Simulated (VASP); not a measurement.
# Ra2Ge (Fm-3m) in VASP: further runs

Ra2Ge is run at these levels: PBE; tasks: single point.

All numbers are computed with VASP 6.6.1; they aren't measurements. Logs are shortened: lines on timing, memory, paths and dates and some standing lists are left out, and cuts for length are marked.

**1. The cell of the first run**

Symmetry: Fm-3m, No. 225, cubic system. The conventional cell has a = 8.273 Å, b = 8.273 Å, c = 8.273 Å, α = 90.00°, β = 90.00°, γ = 90.00°. Ra (site symmetry -43m) has 4 Ge at 3.58 Å and 6 Ra at 4.14 Å within 4.7 Å. Ge (site symmetry m-3m) has 8 Ra at 3.58 Å within 4.7 Å.

**2. Single point, PBE**

File INCAR:

```
PREC = Accurate
ENCUT = 520
EDIFF = 1E-6
ISMEAR = 0
SIGMA = 0.05
LREAL = False
LASPH = True
NELM = 100
ALGO = Fast
ISIF = 2
LWAVE = False
LCHARG = False
GGA = PE
NBANDS = 24
```

File KPOINTS:

```
Automatic mesh
0
Gamma
  8 8 8
```

File POSCAR:

```
Ra2Ge
1.0
    0.0000000000      4.1365648203      4.1365648203
    4.1365648203      0.0000000000      4.1365648203
    4.1365648203      4.1365648203      0.0000000000
Ra Ge
2 1
Direct
    0.2500000000      0.2500000000      0.2500000000
    0.7500000000      0.7500000000      0.7500000000
    0.0000000000      0.0000000000      0.0000000000
```

Potentials or basis: VASP PAW PBE potentials, release 64 (Ra_sv, Ge_d).

Run with:

```sh
$ cat potpaw_PBE.64/Ra_sv/POTCAR potpaw_PBE.64/Ge_d/POTCAR > POTCAR
$ mpirun -np 1 vasp_std > vasp.out
```

OUTCAR:

```text
PREC = Accurate
   ENCUT = 520
   EDIFF = 1E-6
   ISMEAR = 0
   LREAL = False
   LASPH = True
   NELM = 100
   ISIF = 2
   GGA = PE

 ion  position               nearest neighbor table
   1  0.250  0.250  0.250-
   2  0.750  0.750  0.750-
   3  0.000  0.000  0.000-

  LATTYP: Found a face centered cubic cell.
 ALAT       =     8.2731296406

  Lattice vectors:

 A1 = (   0.0000000000,   4.1365648203,   4.1365648203)
 A2 = (   4.1365648203,   0.0000000000,   4.1365648203)
 A3 = (   4.1365648203,   4.1365648203,   0.0000000000)

Analysis of symmetry for initial positions (statically):
=====================================================================
 Subroutine PRICEL returns:
 Original cell was already a primitive cell.

 Routine SETGRP: Setting up the symmetry group for a
 face centered cubic supercell.

 Subroutine GETGRP returns: Found 48 space group operations
 (whereof 48 operations were pure point group operations)
 out of a pool of 48 trial point group operations.

The static configuration has the point symmetry O_h .

Analysis of symmetry for dynamics (positions and initial velocities):
=====================================================================
 Subroutine PRICEL returns:
 Original cell was already a primitive cell.

 Routine SETGRP: Setting up the symmetry group for a
 face centered cubic supercell.

 Subroutine GETGRP returns: Found 48 space group operations
 (whereof 48 operations were pure point group operations)
 out of a pool of 48 trial point group operations.

The dynamic configuration has the point symmetry O_h .

 Subroutine INISYM returns: Found 48 space group operations
 (whereof 48 operations are pure point group operations),
 and found     1 'primitive' translations

----------------------------------------------------------------------------------------

                                     Primitive cell

  volume of cell :     141.5629

  direct lattice vectors                    reciprocal lattice vectors
     0.000000000  4.136564820  4.136564820    -0.120873242  0.120873242  0.120873242
     4.136564820  0.000000000  4.136564820     0.120873242 -0.120873242  0.120873242
     4.136564820  4.136564820  0.000000000     0.120873242  0.120873242 -0.120873242

  length of vectors
     5.849986071  5.849986071  5.849986071     0.209358596  0.209358596  0.209358596

  position of ions in fractional coordinates (direct lattice)
     0.250000000  0.250000000  0.250000000
     0.750000000  0.750000000  0.750000000
     0.000000000  0.000000000  0.000000000

  ion indices of the primitive-cell ions
   primitive index   ion index
                 1           1
                 2           2
                 3           3

----------------------------------------------------------------------------------------

 KPOINTS: Automatic mesh

Automatic generation of k-mesh.
 Grid dimensions read from file:
 generate k-points for:    8    8    8

 Generating k-lattice:

  Cartesian coordinates                     Fractional coordinates (reciprocal lattice)
    -0.015109155  0.015109155  0.015109155     0.125000000  0.000000000  0.000000000
     0.015109155 -0.015109155  0.015109155     0.000000000  0.125000000  0.000000000
     0.015109155  0.015109155 -0.015109155     0.000000000  0.000000000  0.125000000

  Length of vectors
     0.026169825  0.026169825  0.026169825

  Shift w.r.t. Gamma in fractional coordinates (k-lattice)
     0.000000000  0.000000000  0.000000000

 Subroutine IBZKPT returns following result:
 ===========================================

 Found     29 irreducible k-points:

 Following reciprocal coordinates:
            Coordinates               Weight
  0.000000  0.000000  0.000000      1.000000
  0.125000  0.000000  0.000000      8.000000
  0.250000  0.000000  0.000000      8.000000
  0.375000  0.000000  0.000000      8.000000
  0.500000  0.000000  0.000000      4.000000
  0.125000  0.125000  0.000000      6.000000
[... 16 lines left out ...]
  0.500000  0.250000  0.125000     48.000000
 -0.375000  0.250000  0.125000     24.000000
 [... further k-points ...]
   k-points           NKPTS =     29   k-points in BZ     NKDIM =     29   number of bands    NBANDS=     24
   number of dos      NEDOS =    301   number of ions     NIONS =      3
   total plane-waves  NPLWV = 110592
   dimension x,y,z NGX =    48 NGY =   48 NGZ =   48
   dimension x,y,z NGXF=    96 NGYF=   96 NGZF=   96
   ions per type =               2   1
   NGX,Y,Z   is equivalent  to a cutoff of  13.64, 13.64, 13.64 a.u.
   NGXF,Y,Z  is equivalent  to a cutoff of  27.28, 27.28, 27.28 a.u.
 SYSTEM =  unknown system
   PREC   = accura    normal or accurate (medium, high low for compatibility)
   ISTART =      0    job   : 0-new  1-cont  2-samecut
   ICHARG =      2    charge: 1-file 2-atom 10-const
   ISPIN  =      1    spin polarized calculation?
   LNONCOLLINEAR =      F non collinear calculations
   LSORBIT =      F    spin-orbit coupling
   LASPH  =      T    aspherical Exc in radial PAW
   ENCUT  =  520.0 eV  38.22 Ry    6.18 a.u.  10.88 10.88 10.88*2*pi/ulx,y,z
   NELM   =    100;   NELMIN=  2; NELMDL= -5     # of ELM steps
   EDIFF  = 0.1E-05   stopping-criterion for ELM
   LREAL  =      F    real-space projection
   EDIFFG = 0.1E-04   stopping-criterion for IOM
   NSW    =      0    number of steps for IOM
   IBRION =     -1    ionic relax: 0-MD 1-quasi-New 2-CG
   NFREE  =      0    steps in history (QN), initial steepest desc. (CG)
   ISIF   =      2    stress and relaxation
   ISYM   =      2    0-nonsym 1-usesym 2-fastsym
   POTIM  = 0.5000    time-step for ionic-motion
   TEBEG  =    0.0;   TEEND  =   0.0 temperature during run
   PSTRESS=    0.0 pullay stress
   NELECT =      34.0000    total number of electrons
   NUPDOWN=      -1.0000    fix difference up-down
   EMIN   =  10.00;   EMAX   =-10.00  energy-range for DOS
   EFERMI =   0.00;   METHOD = LEGACY
   ISMEAR =     0;   SIGMA  =   0.05  broadening in eV -4-tet -1-fermi 0-gaus
   EFERMI_NEDOS =   21; number of points for ismear=-14 and -15
   IALGO  =     68    algorithm
   IMIX   =      4    mixing-type and parameters
     AMIX     =   0.40;   BMIX     =  1.00
     AMIX_MAG =   1.60;   BMIX_MAG =  1.00
  volume/ion in A,a.u.               =      47.19       318.44
  Fermi-wavevector in a.u.,A,eV,Ry     =   1.017618  1.923019 14.089455  1.035546
  Thomas-Fermi vector in A             =   2.151029
   LORBIT       =      0    0 simple, 1 ext, 2 COOP (PROOUT), +10 PAW based schemes
   GGA     = PE    functional components
   LHFCALC =     F    Hartree Fock is set to
   AEXX    =    0.0000 exact exchange contribution
   IVDW    =     0    specifies the selected vdW correction
   LEPSILON=     F    determine dielectric tensor
   LRPA    =     F    only Hartree local field effects (RPA)
 non-spin polarized calculation
 RMM-DIIS sequential band-by-band and
 Gauss-broadening in eV      SIGMA  =   0.05
  energy-cutoff  :      520.00
  volume of cell :      141.56
 maximum number of plane-waves:      3839
 NGX is ok and might be reduce to    48
   NGX = 21   NGY = 21   NGZ = 21

 number of electron      33.9999999 magnetization

 Free energy of the ion-electron system (eV)
  ---------------------------------------------------
  ext. energy  EPLUGINS =         0.00000000
  ---------------------------------------------------
  free energy    TOTEN  =        -8.14128787 eV

  energy without entropy =       -8.14060030  energy(sigma->0) =       -8.14094408

 E-fermi :   3.4633     XC(G=0):  -8.2572

 val. band max:        3.4565957404   @ k =   0.5000   0.5000   0.0000
 cond. band min:       3.4937790237   @ k =   0.5000   0.5000   0.0000
 fundamental gap:      0.0371832832
 Fermi energy:         3.4633348451

 k-point     1 :       0.0000    0.0000    0.0000
  band No.  band energies     occupation
      1     -27.0549      2.00000
      2     -26.9523      2.00000
      3     -19.8345      2.00000
      4     -19.8345      2.00000
      5     -19.8345      2.00000
      6     -19.8281      2.00000
[... 16 lines left out ...]
     23       7.5584      0.00000
     24       9.0270      0.00000

 k-point     2 :       0.1250    0.0000    0.0000
  band No.  band energies     occupation
      1     -27.0508      2.00000
      2     -26.9561      2.00000
      3     -19.8345      2.00000
      4     -19.8345      2.00000
      5     -19.8344      2.00000
      6     -19.8280      2.00000
[... 16 lines left out ...]
     23       7.4163      0.00000
     24       8.7424      0.00000

 k-point     3 :       0.2500    0.0000    0.0000
  band No.  band energies     occupation
      1     -27.0396      2.00000
      2     -26.9671      2.00000
      3     -19.8345      2.00000
      4     -19.8345      2.00000
      5     -19.8342      2.00000
      6     -19.8280      2.00000
[... 16 lines left out ...]
     23       6.9410      0.00000
     24       7.3836      0.00000

 k-point     4 :       0.3750    0.0000    0.0000
  band No.  band energies     occupation
      1     -27.0228      2.00000
      2     -26.9835      2.00000
      3     -19.8344      2.00000
      4     -19.8344      2.00000
      5     -19.8339      2.00000
      6     -19.8280      2.00000
[... 16 lines left out ...]
     23       6.4313      0.00000
     24       6.8908      0.00000

 k-point     5 :       0.5000    0.0000    0.0000
  band No.  band energies     occupation
      1     -27.0031      2.00000
      2     -27.0030      2.00000
      3     -19.8344      2.00000
      4     -19.8344      2.00000
      5     -19.8338      2.00000
      6     -19.8280      2.00000
[... 451 lines left out ...]
 k-point    22 :       0.3750    0.2500    0.1250
  band No.  band energies     occupation
      1     -27.0323      2.00000
      2     -26.9740      2.00000
      3     -19.8344      2.00000
      4     -19.8344      2.00000
      5     -19.8341      2.00000
      6     -19.8281      2.00000
[... 16 lines left out ...]
     23       6.6803      0.00000
     24       7.4057      0.00000

 k-point    23 :       0.5000    0.2500    0.1250
  band No.  band energies     occupation
      1     -27.0188      2.00000
      2     -26.9872      2.00000
      3     -19.8344      2.00000
      4     -19.8343      2.00000
      5     -19.8340      2.00000
      6     -19.8281      2.00000
[... 16 lines left out ...]
     23       6.6695      0.00000
     24       7.0412      0.00000

 k-point    24 :      -0.3750    0.2500    0.1250
  band No.  band energies     occupation
      1     -27.0029      2.00000
      2     -27.0029      2.00000
      3     -19.8344      2.00000
      4     -19.8342      2.00000
      5     -19.8339      2.00000
      6     -19.8280      2.00000
[... 16 lines left out ...]
     23       6.4459      0.00000
     24       7.2227      0.00000

 [... further k-points ...]

------------------------ aborting loop because EDIFF is reached ----------------------------------------

  FORCE on cell =-STRESS in cart. coord.  units (eV):
  Direction    XX          YY          ZZ          XY          YZ          ZX
  --------------------------------------------------------------------------------------
  -------------------------------------------------------------------------------------
  Total       -0.0116958     -0.0116958     -0.0116958      0.0000000      0.0000000      0.0000000
  in kB       -0.1323704     -0.1323704     -0.1323704      0.0000000      0.0000000      0.0000000
  external PRESSURE =      -0.1323704 kB  Pullay stress =       0.0000000 kB

 VOLUME and BASIS-vectors are now :
 -----------------------------------------------------------------------------
  energy-cutoff  :      520.00
  volume of cell :      141.56
      direct lattice vectors                 reciprocal lattice vectors
     0.000000000  4.136564820  4.136564820    -0.120873242  0.120873242  0.120873242
     4.136564820  0.000000000  4.136564820     0.120873242 -0.120873242  0.120873242
     4.136564820  4.136564820  0.000000000     0.120873242  0.120873242 -0.120873242

 POSITION                                       TOTAL-FORCE (eV/Angst)
 -----------------------------------------------------------------------------------
      2.06828      2.06828      2.06828         0.000000      0.000000      0.000000
      6.20485      6.20485      6.20485        -0.000000     -0.000000     -0.000000
      0.00000      0.00000      0.00000         0.000000     -0.000000      0.000000
 -----------------------------------------------------------------------------------
    total drift:                               -0.000000     -0.000000      0.000000

  FREE ENERGIE OF THE ION-ELECTRON SYSTEM (eV)
  ---------------------------------------------------
  free  energy   TOTEN  =        -8.1412878665 eV

  energy  without entropy=       -8.1406003004  energy(sigma->0) =       -8.14094408
```

Wall time 2.1 min (1 thread of Intel Xeon 6975P-C (Granite Rapids), shared host); peak memory 0.4 GiB.

What came out:

| Item | Value |
| --- | --- |
| Free energy | -8.1413 eV |
| Pressure | 0.0 GPa |
| Band gap on the k mesh | zero (bands 17 and 18 overlap by 0.55 eV) |

Caveat: spin-orbit coupling is left out, which moves the levels of the heavy elements.

**3. Single point, PBE**

This run uses another cell than the first one, of 47.71 Å³/atom.

INCAR is that of step 2.

KPOINTS is that of step 2.

File POSCAR:

```
Ra2Ge
1.0
    0.0000000000      4.1517629322      4.1517629322
    4.1517629322      0.0000000000      4.1517629322
    4.1517629322      4.1517629322      0.0000000000
Ra Ge
2 1
Direct
    0.2500000000      0.2500000000      0.2500000000
    0.7500000000      0.7500000000      0.7500000000
    0.0000000000      0.0000000000      0.0000000000
```

Potentials or basis: VASP PAW PBE potentials, release 64 (Ra_sv, Ge_d).

Run with:

```sh
$ cat potpaw_PBE.64/Ra_sv/POTCAR potpaw_PBE.64/Ge_d/POTCAR > POTCAR
$ mpirun -np 1 vasp_std > vasp.out
```

Wall time 2.1 min (1 thread of Intel Xeon 6975P-C (Granite Rapids), shared host); peak memory 0.4 GiB.

It converged, with:

```
Free energy            : -8.1405 eV
Pressure               : -0.2 GPa
Band gap on the k mesh : zero (bands 17 and 18 overlap by 0.56 eV)
```

Levels at points of the mesh, in eV from the Fermi level:
```csv
k point,band 13,band 14,band 15,band 16,band 17,band 18,band 19,band 20,band 21,band 22
"(0.00, 0.00, 0.00)",-11.99,-7.30,-1.32,-1.32,-1.32,-0.57,0.58,0.58,4.07,4.07
"(0.50, 0.00, 0.00)",-12.27,-6.80,-1.41,-0.61,-0.61,1.39,1.61,1.69,1.69,2.97
"(0.50, 0.50, 0.00)",-11.83,-6.75,-2.14,-0.01,-0.01,0.04,0.76,1.34,3.28,3.42
```

Caveat: spin-orbit coupling is left out, which moves the levels of the heavy elements.

**4. Single point, PBE (48.13 Å³/atom)**

This run uses another cell than the first one, of 48.13 Å³/atom.

File INCAR:

```
PREC = Accurate
ENCUT = 520
EDIFF = 1E-6
ISMEAR = 0
SIGMA = 0.05
LREAL = F
LASPH = T
NELM = 100
ALGO = Normal
ISIF = 2
LWAVE = F
LCHARG = T
GGA = PE
LELF = T
LVHAR = T
NBANDS = 24
```

KPOINTS is that of step 3.

File POSCAR:

```
Ra2Ge
1.0
    0.0000000000      4.1639600877      4.1639600877
    4.1639600877      0.0000000000      4.1639600877
    4.1639600877      4.1639600877      0.0000000000
Ra Ge
2 1
Direct
    0.2500000000      0.2500000000      0.2500000000
    0.7500000000      0.7500000000      0.7500000000
    0.0000000000      0.0000000000      0.0000000000
```

Run with:

```sh
$ cat potpaw_PBE.64/Ra_sv/POTCAR potpaw_PBE.64/Ge_d/POTCAR > POTCAR
$ mpirun -np 1 vasp_std > vasp.out
```

Run time: 2.8 min. Hardware: 1 thread of Intel Xeon Platinum 8488C (Sapphire Rapids), shared host; peak memory 0.39 GiB.

It converged, with:

```
Free energy            : -8.1384 eV
Pressure               : -0.4 GPa
Band gap on the k mesh : zero (bands 17 and 18 overlap by 0.57 eV)
```

Levels at points of the mesh, in eV from the Fermi level:
```csv
k point,band 15,band 16,band 17,band 18,band 19,band 20
"(0.00, 0.00, 0.00)",-1.30,-1.30,-1.30,-0.58,0.59,0.59
"(0.50, 0.00, 0.00)",-1.41,-0.60,-0.60,1.40,1.59,1.69
"(0.50, 0.50, 0.00)",-2.12,0.00,0.00,0.05,0.76,1.34
```

Caveat: spin-orbit coupling is left out, which moves the levels of the heavy elements.

**5. Summary**

```csv
cell,gap on the mesh (eV),pressure (GPa)
"a = 5.850 Å, angles 60.0°, 3 atoms",none,0.0
"a = 5.871 Å, angles 60.0°, 3 atoms",none,-0.2
"a = 5.889 Å, angles 60.0°, 3 atoms",none,-0.4
```

Alike in all rows: task single point; level PBE; potentials or basis VASP PAW PBE potentials, release 64 (Ra_sv, Ge_d); no spin polarisation; k mesh 8 × 8 × 8; cutoff (eV) 520; smearing gaussian 0.05 eV.

Caveats: spin-orbit coupling is left out, which moves the levels of the heavy elements.

Total energies depend on the potentials used, so only differences within one code and one set of settings carry meaning.

The gap in the log of VASP goes by the Fermi energy; the results here count the filled bands.